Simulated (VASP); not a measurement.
Crystal: MgAs2C.

```xyz
4
Lattice="3.0760 0.0000 0.0000 -1.5380 2.6639 0.0000 0.0000 0.0000 8.7288" Properties=species:S:1:pos:R:3 pbc="T T T"
Mg    0.0000    1.7759    0.7022
C     1.5380    0.8880    4.4992
As    0.0000    1.7759    3.5872
As    1.5380    0.8880    6.4870
```

Program: VASP 6.6.1. Alike in all runs: task single point; no spin polarisation; cell as given; cutoff (eV) 600; smearing fermi-dirac 0.02 eV.

Q: Order these runs on this cell by their pressure, lowest first.
A. level PBE; potentials or basis VASP PAW PBE potentials, release 64 (Mg, C, As); k mesh 9 × 9 × 2
B. level PBEsol; potentials or basis VASP PAW PBE potentials, release 64 (Mg, C, As); k mesh 12 × 12 × 4
C. level LDA; potentials or basis VASP PAW LDA potentials, release 64 (Mg, C, As); k mesh 6 × 6 × 2

A: C (-2.6 GPa), B (-0.7 GPa), A (2.1 GPa).

Caveats: some runs use coarse meshes; the PAW data sets were made with another functional, which shifts forces and pressure a little (at least some runs).

Time and hardware: 3 timed runs behind this (inputs of 4 atoms) needed 31 s to 2.5 min of wall time each, on one MPI rank of Intel Xeon (Emerald Rapids) or Intel Xeon 8481C. The hosts were shared with other jobs.
